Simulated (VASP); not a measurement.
Wanted: the native input for a VASP 6.6.1 run.

```yaml
Task: single point
Functional: PBEsol
Potentials_or_basis: VASP PAW PBE potentials, release 64 (K_sv)
Cutoff: 520 eV
k_mesh: 6 × 6 × 4
Occupations: gaussian, width 0.1 eV
Spin: no spin polarisation
Dipole_correction: no
Further_INCAR_settings: ALGO = Fast; EDIFF = 1e-06; NBANDS = 16
```

The structure of K lies in POSCAR:

```
K
1.0
    4.3974029073      0.0335926847     -0.0086394276
    0.0321271819      4.4186442642      0.0138153384
   -2.1697769485     -2.1783993724      8.0095325755
K
2
Direct
    0.4054566042      0.6336452586      0.7554036929
    0.5985374500      0.3586943875      0.2321180271
```

One way to write it, as run:

INCAR

```
SYSTEM = K
ALGO = Fast ; EDIFF = 1E-6
ENCUT = 520 ; GGA = PS
ISIF = 2 ; ISMEAR = 0
LASPH = .TRUE. ; LCHARG = .FALSE.
LREAL = .FALSE. ; LWAVE = .FALSE.
NBANDS = 16 ; NELM = 100
PREC = Accurate ; SIGMA = 0.1
```

KPOINTS

```
k-points
0
G
  6 6 4
  0 0 0
```

Potentials or basis: VASP PAW PBE potentials, release 64 (K_sv).

The run is started by

```console
$ cat potpaw_PBE.64/K_sv/POTCAR > POTCAR
$ mpirun -np 1 vasp_std > vasp.out
```

Results of the run:

| Item | Value |
| --- | --- |
| Pressure | -0.1 GPa |
| Largest force | 0.076 eV/Å |
| Band gap on the k mesh | zero (band 9 reaches 1.05 eV, above the bottom of band 10 at -1.63 eV) |

Caveat: the PAW data sets were made with another functional, which shifts forces and pressure a little.

Wall time 67 s on 1 thread of Intel(R) Xeon(R) 6975P-C (Granite Rapids), with other jobs on the host, peak memory 0.35 GiB.
